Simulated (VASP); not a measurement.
# ZnSiP2 (I-42d) in VASP: a series of runs, part 2 of 2

VASP 6.6.1. Earlier steps stand in the parts before.

## Step 4: Single point, LDA

This run uses another cell than the first one, of 18.50 Å³/atom.

INCAR

```
SYSTEM = ZnSiP2
ALGO     = Normal         ! electronic algorithm
EDIFF    = 1E-6           ! SCF threshold, eV
ENCUT    = 500            ! plane-wave cutoff, eV
GGA      = CA             ! functional
GGA_COMPAT= .False.      
ISIF     = 2              ! what is computed and relaxed
ISMEAR   = -1             ! smearing method
LASPH    = .True.         ! aspherical terms in the spheres
LCHARG   = .True.         ! write CHGCAR
LELF     = .True.         ! ELF
LREAL    = .False.        ! projectors in reciprocal space
LVHAR    = .True.       
LWAVE    = .False.        ! write WAVECAR
NBANDS   = 36             ! bands
NELM     = 120            ! most SCF steps
PREC     = Accurate       ! precision mode
SIGMA    = 0.05           ! smearing width, eV
```

KPOINTS

```
k-points
0
Gamma
  7 7 7
  0 0 0
```

POSCAR

```
ZnSiP2
1.0
   -2.6686711277      2.6686711277      5.1949286974
    2.6686711277     -2.6686711277      5.1949286974
    2.6686711277      2.6686711277     -5.1949286974
Zn P Si
2 4 2
Direct
    0.7500000000      0.2500000000      0.5000000000
    0.0000000000      0.0000000000      0.0000000000
    0.1423012000      0.6250000000      0.0173012000
    0.6076988000      0.1250000000      0.9826988000
    0.8750000000      0.8576988000      0.4826988000
    0.3750000000      0.3923012000      0.5173012000
    0.2500000000      0.7500000000      0.5000000000
    0.5000000000      0.5000000000      0.0000000000
```

Potentials or basis: VASP PAW LDA potentials, release 64 (Zn, P, Si).

Command:

```bash
cat potpaw_LDA.64/Zn/POTCAR potpaw_LDA.64/P/POTCAR potpaw_LDA.64/Si/POTCAR > POTCAR
mpirun -np 1 vasp_std > vasp.out
```

OUTCAR:

```text
SYSTEM = ZnSiP2
   EDIFF = 1E-6
   ENCUT = 500
   GGA = CA
   ISIF = 2
   ISMEAR = -1
   LASPH = .True.
   LREAL = .False.
   NELM = 120
   PREC = Accurate

 ion  position               nearest neighbor table
   1  0.750  0.250  0.500-   5 2.35   3 2.35   6 2.35   4 2.35
   2  0.000  0.000  0.000-   4 2.35   3 2.35   6 2.35   5 2.35
   3  0.142  0.625  0.017-   7 2.24   8 2.24   2 2.35   1 2.35
   4  0.608  0.125  0.983-   7 2.24   8 2.24   2 2.35   1 2.35
   5  0.875  0.858  0.483-   8 2.24   7 2.24   1 2.35   2 2.35
   6  0.375  0.392  0.517-   7 2.24   8 2.24   1 2.35   2 2.35
   7  0.250  0.750  0.500-   3 2.24   4 2.24   6 2.24   5 2.24
   8  0.500  0.500  0.000-   3 2.24   5 2.24   6 2.24   4 2.24

  LATTYP: Found a body centered tetragonal cell.
 ALAT       =     5.3373422554
 C/A-ratio  =     1.9466350288

  Lattice vectors:

 A1 = (  -2.6686711277,   2.6686711277,   5.1949286974)
 A2 = (   2.6686711277,  -2.6686711277,   5.1949286974)
 A3 = (   2.6686711277,   2.6686711277,  -5.1949286974)

Analysis of symmetry for initial positions (statically):
[... 186 lines left out ...]
 E-fermi :   5.3104     XC(G=0): -10.1643

 val. band max:        4.7373847628   @ k =   0.0000   0.0000   0.0000
 cond. band min:       5.8914036933   @ k =   0.0000   0.0000   0.0000
 fundamental gap:      1.1540189305
 Fermi energy:         5.3104220702

 k-point     1 :       0.0000    0.0000    0.0000
  band No.  band energies     occupation
      1      -8.4443      2.00000
      2      -5.4173      2.00000
      3      -5.4066      2.00000
      4      -5.4066      2.00000
      5      -3.9397      2.00000
      6      -2.2911      2.00000
[... 925 lines left out ...]
     35       9.8401      0.00000
     36      10.1415      0.00000

 [... further k-points ...]
[... 5 lines left out ...]
  --------------------------------------------------------------------------------------
  -------------------------------------------------------------------------------------
  Total       -0.8655666     -0.8655666     -0.6995278      0.0000000      0.0000000      0.0000000
  in kB       -9.3709012     -9.3709012     -7.5733122      0.0000000      0.0000000      0.0000000
  external PRESSURE =      -8.7717049 kB  Pullay stress =       0.0000000 kB

 VOLUME and BASIS-vectors are now :
 -----------------------------------------------------------------------------
  energy-cutoff  :      500.00
  volume of cell :      147.99
      direct lattice vectors                 reciprocal lattice vectors
    -2.668671128  2.668671128  5.194928697     0.000000000  0.187359167  0.096247712
     2.668671128 -2.668671128  5.194928697     0.187359167  0.000000000  0.096247712
     2.668671128  2.668671128 -5.194928697     0.187359167  0.187359167  0.000000000

 POSITION                                       TOTAL-FORCE (eV/Angst)
 -----------------------------------------------------------------------------------
     -0.00000      2.66867      2.59746         0.000000      0.000000      0.000000
      0.00000      0.00000      0.00000         0.000000      0.000000      0.000000
      1.33434     -1.24199      3.89620         0.000000     -0.237543      0.000000
      1.33434      3.91066     -1.29873         0.000000      0.237543     -0.000000
      1.24199      1.33434      6.49366         0.237543      0.000000     -0.000000
      1.42668      1.33434      1.29873        -0.237543      0.000000      0.000000
      2.66867     -0.00000      2.59746         0.000000      0.000000     -0.000000
      0.00000      0.00000      5.19493         0.000000      0.000000     -0.000000
 -----------------------------------------------------------------------------------
    total drift:                               -0.000001     -0.000001     -0.000001

  FREE ENERGIE OF THE ION-ELECTRON SYSTEM (eV)
  ---------------------------------------------------
  free  energy   TOTEN  =       -42.3745496387 eV

  energy  without entropy=      -42.3745494895  energy(sigma->0) =      -42.37454956
```

stdout:

```text
POSCAR found type information on POSCAR ZnP Si
 POSCAR found :  3 types and       8 ions
 scaLAPACK will be used
 LDA part: xc-table for (Slater(with rela. corr.)+CA(PZ))
 , standard interpolation
 POSCAR, INCAR and KPOINTS ok, starting setup
 FFT: planning ... GRIDC
 FFT: planning ... GRID_SOFT
 FFT: planning ... GRID
 WAVECAR not read
 entering main loop
```

Run time: 3.7 min. Hardware: 1 thread of Intel Xeon Platinum 8375C at 2.90GHz (Ice Lake), shared host; peak memory 0.36 GiB.

What came out:

```
Free energy            : -42.3745 eV
Pressure               : -0.9 GPa
Largest force          : 0.238 eV/Å
Band gap on the k mesh : 1.15 eV
```

Forces in eV/Å, atoms in the order of the input:
```
Zn   0.000  0.000  0.000
Zn   0.000  0.000  0.000
P    0.000 -0.238  0.000
P    0.000  0.238  0.000
P    0.238  0.000  0.000
P   -0.238  0.000  0.000
Si   0.000  0.000  0.000
Si   0.000  0.000  0.000
```

Levels at points of the mesh, in eV from the valence-band top:
```csv
k point,band 23,band 24,band 25,band 26,band 27,band 28,band 29,band 30
"(0.00, 0.00, 0.00)",-2.42,-0.13,-0.13,0.00,1.15,1.76,2.68,3.28
```

## Step 5: Single point, LDA

This run uses another cell than the first one, of 18.88 Å³/atom.

INCAR

```
  ALGO = Normal
  EDIFF = 1E-6
  ENCUT = 500
  GGA = CA
  GGA_COMPAT = F
  ISIF = 2
  ISMEAR = -1
  LASPH = T
  LCHARG = F
  LREAL = F
  LWAVE = F
  NBANDS = 36
  NELM = 120
  PREC = Accurate
  SIGMA = 0.05
```

KPOINTS

```
k-points
0
Gamma
  7 7 7
```

POSCAR, as its differences from that of step 4:

```diff
@@ -2,5 +2,5 @@
 1.0
-   -2.6686711277      2.6686711277      5.1949286974
-    2.6686711277     -2.6686711277      5.1949286974
-    2.6686711277      2.6686711277     -5.1949286974
+   -2.6867032364      2.6867032364      5.2300306318
+    2.6867032364     -2.6867032364      5.2300306318
+    2.6867032364      2.6867032364     -5.2300306318
 Zn P Si
```

Command:

```bash
cat potpaw_LDA.64/Zn/POTCAR potpaw_LDA.64/P/POTCAR potpaw_LDA.64/Si/POTCAR > POTCAR
mpirun -np 1 vasp_std > vasp.out
```

Wall time 4.5 min (1 thread of Intel Xeon Platinum 8375C at 2.90GHz (Ice Lake), shared host); peak memory 0.36 GiB.

The run converged. Its results:

```yaml
Free_energy: -42.3405 eV
Pressure: -2.7 GPa
Largest_force: 0.190 eV/Å
Band_gap_on_the_k_mesh: 1.19 eV
```

Forces in eV/Å, atoms in the order of the input:
```
Zn   0.000  0.000  0.000
Zn   0.000  0.000  0.000
P    0.000 -0.190  0.000
P    0.000  0.190  0.000
P    0.190  0.000  0.000
P   -0.190  0.000  0.000
Si   0.000  0.000  0.000
Si   0.000  0.000  0.000
```

Stress tensor (GPa, compression positive):
```
-2.77  0.00  0.00
 0.00 -2.77  0.00
 0.00  0.00 -2.59
```

Levels at points of the mesh, in eV from the valence-band top:
| k point | band 24 | band 25 | band 26 | band 27 | band 28 | band 29 |
| --- | --- | --- | --- | --- | --- | --- |
| (0.00, 0.00, 0.00) | -0.13 | -0.13 | 0.00 | 1.19 | 1.78 | 2.50 |

A k mesh can miss the band edges.

## Step 6: Single point, LDA

This run uses another cell than the first one, of 19.25 Å³/atom.

INCAR, as its differences from that of step 5:

```diff
@@ -3,3 +3,2 @@
   ENCUT = 500
-  GGA = CA
   GGA_COMPAT = F
@@ -8,4 +7,6 @@
   LASPH = T
-  LCHARG = F
+  LCHARG = T
+  LELF = T
   LREAL = F
+  LVHAR = T
   LWAVE = F
```

KPOINTS is that of step 5.

POSCAR, as its differences from that of step 5:

```diff
@@ -2,5 +2,5 @@
 1.0
-   -2.6867032364      2.6867032364      5.2300306318
-    2.6867032364     -2.6867032364      5.2300306318
-    2.6867032364      2.6867032364     -5.2300306318
+   -2.7044964916      2.7044964916      5.2646676057
+    2.7044964916     -2.7044964916      5.2646676057
+    2.7044964916      2.7044964916     -5.2646676057
 Zn P Si
```

Potentials or basis: VASP PAW LDA potentials, release 64 (Zn, P, Si).

Command:

```bash
cat potpaw_LDA.64/Zn/POTCAR potpaw_LDA.64/P/POTCAR potpaw_LDA.64/Si/POTCAR > POTCAR
mpirun -np 1 vasp_std > vasp.out
```

It took 3.9 min on 1 thread of Intel Xeon Platinum 8375C at 2.90GHz (Ice Lake), shared host; peak memory 0.37 GiB.

It converged, with:

```yaml
Free_energy: -42.2737 eV
Pressure: -4.4 GPa
Largest_force: 0.146 eV/Å
Band_gap_on_the_k_mesh: 1.23 eV
```

Forces on the atoms (eV/Å):
```
Zn   0.000  0.000  0.000
Zn   0.000  0.000  0.000
P    0.000 -0.146  0.000
P    0.000  0.146  0.000
P    0.146  0.000  0.000
P   -0.146  0.000  0.000
Si   0.000  0.000  0.000
Si   0.000  0.000  0.000
```

Stress tensor (GPa, compression positive):
```
-4.41  0.00  0.00
 0.00 -4.41  0.00
 0.00  0.00 -4.22
```

Levels at points of the mesh, in eV from the valence-band top:
```
           k point  band 23  band 24  band 25  band 26  band 27  band 28  band 29  band 30
(0.00, 0.00, 0.00)    -2.31    -0.13    -0.13     0.00     1.23     1.79     2.32     3.24
```

Caveat: the cell stands under tension. A k mesh can miss the band edges.

## Step 7: Summary

```tsv
cell	gap on the mesh (eV)	pressure (GPa)	largest force (eV/Å)
a = 6.333 Å, angles 130.9, 130.9, 72.0°, 8 atoms	1.07	3.5	0.35
a = 6.377 Å, angles 130.9, 130.9, 72.0°, 8 atoms	1.11	1.2	0.29
a = 6.421 Å, angles 130.9, 130.9, 72.0°, 8 atoms	1.15	-0.9	0.24
a = 6.465 Å, angles 130.9, 130.9, 72.0°, 8 atoms	1.19	-2.7	0.19
a = 6.507 Å, angles 130.9, 130.9, 72.0°, 8 atoms	1.23	-4.4	0.15
```

Alike in all rows: task single point; level LDA; potentials or basis VASP PAW LDA potentials, release 64 (Zn, P, Si); no spin polarisation; k mesh 7 × 7 × 7; cutoff (eV) 500; smearing fermi-dirac 0.05 eV.

Caveats: the cell stands under pressure (at least some runs); the cell stands under tension (at least some runs).

Total energies depend on the potentials used, so only differences within one code and one set of settings carry meaning.
